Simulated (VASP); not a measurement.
# Be4ZnSe (F-43m) in VASP: further runs, part 2 of 2

VASP 6.6.1. The steps go on from the part before.

**3. Single point, PBE**

This run uses another cell than the first one, of 11.50 Å³/atom, 1.003 times its volume.

File INCAR:

```
SYSTEM = Be4ZnSe
  ALGO = Normal
  EDIFF = 1E-6
  ENCUT = 600
  GGA = PE
  GGA_COMPAT = .FALSE.
  ISIF = 2
  ISMEAR = 0
  LASPH = .TRUE.
  LCHARG = .TRUE.
  LELF = .TRUE.
  LREAL = .FALSE.
  LVHAR = .TRUE.
  LWAVE = .FALSE.
  NBANDS = 22
  NELM = 120
  PREC = Accurate
  SIGMA = 0.2
```

File KPOINTS:

```
k-points
0
G
  4 4 4
  0 0 0
```

File POSCAR:

```
Be4ZnSe
1.0
    0.0000000000      3.2558015337      3.2558015337
    3.2558015337      0.0000000000      3.2558015337
    3.2558015337      3.2558015337      0.0000000000
Be Zn Se
4 1 1
Direct
    0.3678031720      0.8773989427      0.8773989427
    0.8773989427      0.8773989427      0.3678031720
    0.8773989427      0.8773989427      0.8773989427
    0.8773989427      0.3678031720      0.8773989427
    0.2500000000      0.2500000000      0.2500000000
    0.5000000000      0.5000000000      0.5000000000
```

Potentials or basis: VASP PAW PBE potentials, release 64 (Be, Zn, Se).

Started as:

```bash
cat potpaw_PBE.64/Be/POTCAR potpaw_PBE.64/Zn/POTCAR potpaw_PBE.64/Se/POTCAR > POTCAR
mpirun -np 1 vasp_std > vasp.out
```

Run time: 11 s. Hardware: 1 thread of Intel Xeon 6975P-C (Granite Rapids), shared host; peak memory 0.24 GiB.

The run converged. Its results:

```
Free energy            : -17.3672 eV
Pressure               : 0.0 GPa
Largest force          : 0.009 eV/Å
Band gap on the k mesh : zero (band 13 reaches 7.46 eV, above the bottom of band 14 at 4.54 eV)
```

Forces on the atoms (eV/Å):
```
Be   0.005 -0.005 -0.005
Be  -0.005 -0.005  0.005
Be   0.005  0.005  0.005
Be  -0.005  0.005 -0.005
Zn   0.000  0.000  0.000
Se   0.000  0.000  0.000
```

Levels at points of the mesh, in eV from the Fermi level:
```tsv
k point	band 9	band 10	band 11	band 12	band 13	band 14	band 15	band 16	band 17	band 18
(0.00, 0.00, 0.00)	-4.80	-4.80	-3.67	-1.90	-1.90	-1.90	0.41	0.41	1.07	2.31
(0.50, 0.00, 0.00)	-5.52	-5.47	-3.85	-2.14	-2.14	0.12	2.27	2.27	3.02	4.05
(0.50, 0.50, 0.00)	-6.80	-6.08	-4.86	0.48	1.01	1.92	1.92	2.89	4.12	4.12
```

Caveat: the k points lie up to 0.42 Å⁻¹ apart.

**4. Single point, PBE**

This run uses another cell than the first one, of 11.40 Å³/atom, 0.993 times its volume.

File INCAR:

```
SYSTEM = Be4ZnSe
PREC = Accurate ; ENCUT = 600
EDIFF = 1E-6 ; ISMEAR = 0
SIGMA = 0.2 ; LREAL = .FALSE.
LASPH = .TRUE. ; NELM = 120
ALGO = Normal ; ISIF = 2
LWAVE = .FALSE. ; LCHARG = .FALSE.
GGA = PE ; NBANDS = 22
GGA_COMPAT = .FALSE.
```

File KPOINTS:

```
Automatic mesh
0
G
  4 4 4
  0 0 0
```

File POSCAR:

```
Be4ZnSe
1.0
    0.0000000000      3.2455491271      3.2455491271
    3.2455491271      0.0000000000      3.2455491271
    3.2455491271      3.2455491271      0.0000000000
Be Zn Se
4 1 1
Direct
    0.8670569455      0.3776476848      0.3776476848
    0.3776476848      0.3776476848      0.3776476848
    0.3776476848      0.8670569455      0.3776476848
    0.3776476848      0.3776476848      0.8670569455
    0.7500000000      0.7500000000      0.7500000000
    0.0000000000      0.0000000000      0.0000000000
```

Started as:

```bash
cat potpaw_PBE.64/Be/POTCAR potpaw_PBE.64/Zn/POTCAR potpaw_PBE.64/Se/POTCAR > POTCAR
mpirun -np 1 vasp_std > vasp.out
```

Wall time 9.9 s (1 thread of Intel Xeon 6975P-C (Granite Rapids), shared host); peak memory 0.24 GiB.

The run converged. Its results:

```
Free energy            : -17.3654 eV
Pressure               : 0.9 GPa
Largest force          : 0.035 eV/Å
Band gap on the k mesh : zero (band 13 reaches 7.59 eV, above the bottom of band 14 at 4.61 eV)
```

Forces on the atoms (eV/Å):
```
Be  -0.020  0.020  0.020
Be  -0.020 -0.020 -0.020
Be   0.020 -0.020  0.020
Be   0.020  0.020 -0.020
Zn   0.000  0.000  0.000
Se   0.000  0.000  0.000
```

Levels at points of the mesh, in eV from the Fermi level:
| k point | band 11 | band 12 | band 13 | band 14 | band 15 | band 16 |
| --- | --- | --- | --- | --- | --- | --- |
| (0.00, 0.00, 0.00) | -3.69 | -1.94 | -1.94 | -1.94 | 0.39 | 0.39 |
| (0.50, 0.00, 0.00) | -3.89 | -2.17 | -2.17 | 0.13 | 2.28 | 2.28 |
| (0.50, 0.50, 0.00) | -4.89 | 0.49 | 1.04 | 1.93 | 1.93 | 2.87 |

Caveat: the k points lie up to 0.42 Å⁻¹ apart.

**5. Single point, PBE**

File INCAR:

```
SYSTEM = Be4ZnSe
  ALGO = Normal
  EDIFF = 1E-6
  ENCUT = 600
  GGA = PE
  GGA_COMPAT = .FALSE.
  ISIF = 2
  ISMEAR = 0
  LASPH = .TRUE.
  LCHARG = .TRUE.
  LELF = .TRUE.
  LREAL = .FALSE.
  LVHAR = .TRUE.
  LWAVE = .FALSE.
  NBANDS = 22
  NELM = 120
  PREC = Accurate
  SIGMA = 0.2
```

File KPOINTS:

```
k-points
0
G
  4 4 4
  0 0 0
```

File POSCAR:

```
Be4ZnSe
1.0
    0.0000000000      3.2521110458      3.2521110458
    3.2521110458      0.0000000000      3.2521110458
    3.2521110458      3.2521110458      0.0000000000
Be Zn Se
4 1 1
Direct
    0.6266171142      0.1201486573      0.6266171142
    0.6266171142      0.6266171142      0.1201486573
    0.1201486573      0.6266171142      0.6266171142
    0.6266171142      0.6266171142      0.6266171142
    0.0000000000      0.0000000000      0.0000000000
    0.2500000000      0.2500000000      0.2500000000
```

Potentials or basis: VASP PAW PBE potentials, release 64 (Be, Zn, Se).

Started as:

```bash
cat potpaw_PBE.64/Be/POTCAR potpaw_PBE.64/Zn/POTCAR potpaw_PBE.64/Se/POTCAR > POTCAR
mpirun -np 1 vasp_std > vasp.out
```

OUTCAR:

```text
SYSTEM = Be4ZnSe
   EDIFF = 1E-6
   ENCUT = 600
   GGA = PE
   ISIF = 2
   ISMEAR = 0
   LASPH = .TRUE.
   LREAL = .FALSE.
   NELM = 120
   PREC = Accurate

 ion  position               nearest neighbor table
   1  0.627  0.120  0.627-   2 2.27   3 2.27   4 2.27   2 2.33   4 2.33   3 2.33   5 2.69   5 2.69
                             5 2.69
   2  0.627  0.627  0.120-   1 2.27   3 2.27   4 2.27   4 2.33   1 2.33   3 2.33   5 2.69   5 2.69
                             5 2.69
   3  0.120  0.627  0.627-   1 2.27   2 2.27   4 2.27   4 2.33   2 2.33   1 2.33   5 2.69   5 2.69
                             5 2.69
   4  0.627  0.627  0.627-   1 2.27   2 2.27   3 2.27   2 2.33   1 2.33   3 2.33   5 2.69   5 2.69
                             5 2.69
[... 393 lines left out ...]
  in kB        2.2917221      2.2917221      2.2917221     -0.0000000     -0.0000000     -0.0000000
  external PRESSURE =       2.2917221 kB  Pullay stress =       0.0000000 kB

 VOLUME and BASIS-vectors are now :
 -----------------------------------------------------------------------------
  energy-cutoff  :      600.00
  volume of cell :       68.79
      direct lattice vectors                 reciprocal lattice vectors
     0.000000000  3.252111046  3.252111046    -0.153746288  0.153746288  0.153746288
     3.252111046  0.000000000  3.252111046     0.153746288 -0.153746288  0.153746288
     3.252111046  3.252111046  0.000000000     0.153746288  0.153746288 -0.153746288

 POSITION                                       TOTAL-FORCE (eV/Angst)
 -----------------------------------------------------------------------------------
      2.42857      4.07566      2.42857        -0.066802      0.066802     -0.066802
      2.42857      2.42857      4.07566        -0.066802     -0.066802      0.066802
      4.07566      2.42857      2.42857         0.066802     -0.066802     -0.066802
      4.07566      4.07566      4.07566         0.066802      0.066802      0.066802
      0.00000      0.00000      0.00000         0.000000      0.000000      0.000000
      1.62606      1.62606      1.62606         0.000000      0.000000      0.000000
 -----------------------------------------------------------------------------------
    total drift:                               -0.000000     -0.000000      0.000000

  FREE ENERGIE OF THE ION-ELECTRON SYSTEM (eV)
  ---------------------------------------------------
  free  energy   TOTEN  =       -17.3649013328 eV

  energy  without entropy=      -17.3423125361  energy(sigma->0) =      -17.35360693
```

OSZICAR:

```text
N       E                     dE             d eps       ncg     rms          rms(c)
DAV:   1     0.124051332721E+03    0.12405E+03   -0.12422E+04   352   0.138E+03
DAV:   2    -0.744120657108E+01   -0.13149E+03   -0.12500E+03   358   0.286E+02
DAV:   3    -0.184972965747E+02   -0.11056E+02   -0.10771E+02   456   0.797E+01
DAV:   4    -0.187331086353E+02   -0.23581E+00   -0.23514E+00   430   0.101E+01
DAV:   5    -0.187348747356E+02   -0.17661E-02   -0.17659E-02   432   0.921E-01    0.824E+00
DAV:   6    -0.174578749906E+02    0.12770E+01   -0.40307E+00   482   0.487E+01    0.551E+00
DAV:   7    -0.173764518752E+02    0.81423E-01   -0.85173E-01   466   0.144E+01    0.276E+00
DAV:   8    -0.173664465537E+02    0.10005E-01   -0.72751E-02   444   0.352E+00    0.139E+00
DAV:   9    -0.173653031455E+02    0.11434E-02   -0.14582E-02   452   0.864E-01    0.104E-01
DAV:  10    -0.173649180305E+02    0.38511E-03   -0.22917E-03   432   0.596E-01    0.656E-02
DAV:  11    -0.173649009792E+02    0.17051E-04   -0.35745E-04   438   0.313E-01    0.198E-02
DAV:  12    -0.173649015092E+02   -0.53002E-06   -0.26360E-05   426   0.623E-02    0.807E-03
DAV:  13    -0.173649013328E+02    0.17642E-06   -0.13882E-06   272   0.125E-02
   1 F= -.17364901E+02 E0= -.17353607E+02  d E =-.225888E-01
```

Run time: 10 s. Hardware: 1 thread of Intel Xeon 6975P-C (Granite Rapids), shared host; peak memory 0.24 GiB.

What came out:

| Property | Result |
| --- | --- |
| Free energy | -17.3649 eV |
| Pressure | 0.2 GPa |
| Largest force | 0.116 eV/Å |
| Band gap on the k mesh | zero (band 13 reaches 7.48 eV, above the bottom of band 14 at 4.56 eV) |

Forces in eV/Å, atoms in the order of the input:
```
Be  -0.067  0.067 -0.067
Be  -0.067 -0.067  0.067
Be   0.067 -0.067 -0.067
Be   0.067  0.067  0.067
Zn   0.000  0.000  0.000
Se   0.000  0.000  0.000
```

Caveat: the k points lie up to 0.42 Å⁻¹ apart.

**6. Overview**

```tsv
cell	gap on the mesh (eV)	pressure (GPa)	largest force (eV/Å)
a = 4.600 Å, angles 60.0°, 6 atoms	none	0.2	0.08
a = 4.604 Å, angles 60.0°, 6 atoms	none	0.0	0.01
a = 4.590 Å, angles 60.0°, 6 atoms	none	0.9	0.03
a = 4.599 Å, angles 60.0°, 6 atoms	none	0.2	0.12
```

Alike in all rows: task single point; level PBE; potentials or basis VASP PAW PBE potentials, release 64 (Be, Zn, Se); no spin polarisation; k mesh 4 × 4 × 4; cutoff (eV) 600; smearing gaussian 0.2 eV.

Caveats: all runs use coarse meshes.

Total energies depend on the potentials used, so only differences within one code and one set of settings carry meaning.
